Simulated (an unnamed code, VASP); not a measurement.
# Hf: VASP beside the unnamed code

```xyz
3
Lattice="4.9163 0.0000 0.0000 -2.4581 4.2576 0.0000 0.0000 0.0000 3.3579" Properties=species:S:1:pos:R:3 pbc="T T T"
Hf    0.0000    0.0000    0.0000
Hf    2.4581    1.4192    0.7326
Hf    0.0000    2.8384    2.6252
```

Alike in both runs: task relaxation of cell and atoms; functional PBE; k mesh 6 × 6 × 6; occupations gaussian, width 0.1 eV; no spin polarisation.

```csv
,VASP,unnamed code
version,VASP 6.6.1,unnamed code
potentials or method,"VASP PAW PBE potentials, release 64 (Hf_pv)","scalar-relativistic, plane waves, PAW"
plane-wave cutoff (eV),600,420
valence electrons in the cell,30,78
```

VASP gave:

| Property | Result |
| --- | --- |
| gap on the k mesh at the Fermi level, each at its own relaxed structure (eV) | none |
| relaxed volume (Å³/atom) | 22.23 |
| relaxed length of the cell vector where the two differ most in proportion (Å) | 3.058 |

What did the unnamed code give for the same quantities?

gap on the k mesh at the Fermi level, each at its own relaxed structure (eV): none; relaxed volume (Å³/atom): 22.32; relaxed length of the cell vector where the two differ most in proportion (Å): 3.065.

A gap of «none» marks a metal or a gap that the smearing closes. VASP's potentials hold 30 valence electrons a cell and the unnamed code's 78, so a difference there can come from the potentials and not from the codes.

Neither program's run includes spin-orbit coupling.

Run times:

- unnamed code: 121 s of wall time on 1 thread of an Arm Neoverse N1, started by `dft run input.yaml --threads 1 --pin off --max-ram 2560MiB --backend cpu --events-out ev --progress --plain --runs-dir out`.

Each time is that of a single run on a host shared with other jobs, which can slow it. The unnamed code's time covers its whole relaxation, of 8 steps. The unnamed code was a development build. These times show the scale of the cost.
